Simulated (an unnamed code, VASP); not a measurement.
# Na in VASP and in the unnamed code

File INCAR:

```
SYSTEM = Na
PREC = Accurate ; ENCUT = 520
EDIFF = 1E-6 ; ISMEAR = 0
SIGMA = 0.15 ; LREAL = .False.
LASPH = .True. ; NELM = 100
ALGO = Fast ; ISIF = 2
LWAVE = .False. ; LCHARG = .False.
GGA = PS ; NBANDS = 10
```

The input KPOINTS:

```
regular mesh
0
Gamma
  16 16 16
  0 0 0
```

Contents of POSCAR:

```
Na
1.0
   -2.0116250000      2.0116250000      2.1704375000
    2.0116250000     -2.0116250000      2.1704375000
    2.0116250000      2.0116250000     -2.1704375000
Na
1
Direct
    0.0000000000      0.0000000000      0.0000000000
```

Input for the unnamed code:

```yaml
crystal:
  lattice:
    - [-2.011625, 2.011625, 2.1704375]
    - [2.011625, -2.011625, 2.1704375]
    - [2.011625, 2.011625, -2.1704375]
  atoms:
    - { symbol: Na, position: [0.0, 0.0, 0.0] }
basis:
  ecutwfc: 420
kpoints:
  mp_grid: { grid: [16, 16, 16] }
hamiltonian:
  xc: pbesol
scf:
  occupations: { method: gaussian, width: 0.15 }
output:
  forces: true
  stress: true
  eigenvalues: true
```

Change from the starting cell: strain -0.050 along x and y, +0.025 along z, atoms carried along.

Alike in both runs: task single point; functional PBEsol; k mesh 16 × 16 × 16; occupations gaussian, width 0.15 eV; no spin polarisation.

|  | VASP | unnamed code |
| --- | --- | --- |
| version | VASP 6.6.1 | unnamed code |
| potentials or method | VASP PAW PBE potentials, release 64 (Na_pv) | scalar-relativistic, plane waves, PAW |
| plane-wave cutoff (eV) | 520 | 420 |
| valence electrons in the cell | 7 | 9 |

|  | VASP | unnamed code | unnamed code less VASP |
| --- | --- | --- | --- |
| gap on the k mesh at the Fermi level (eV) | none | none | - |
| pressure (GPa) | 0.3 | 0.3 | -0.03 |

VASP's potentials were made for PBE, not for PBEsol. A gap of «none» marks a metal or a gap that the smearing closes. VASP's potentials hold 7 valence electrons a cell and the unnamed code's 9, so a difference there can come from the potentials and not from the codes.
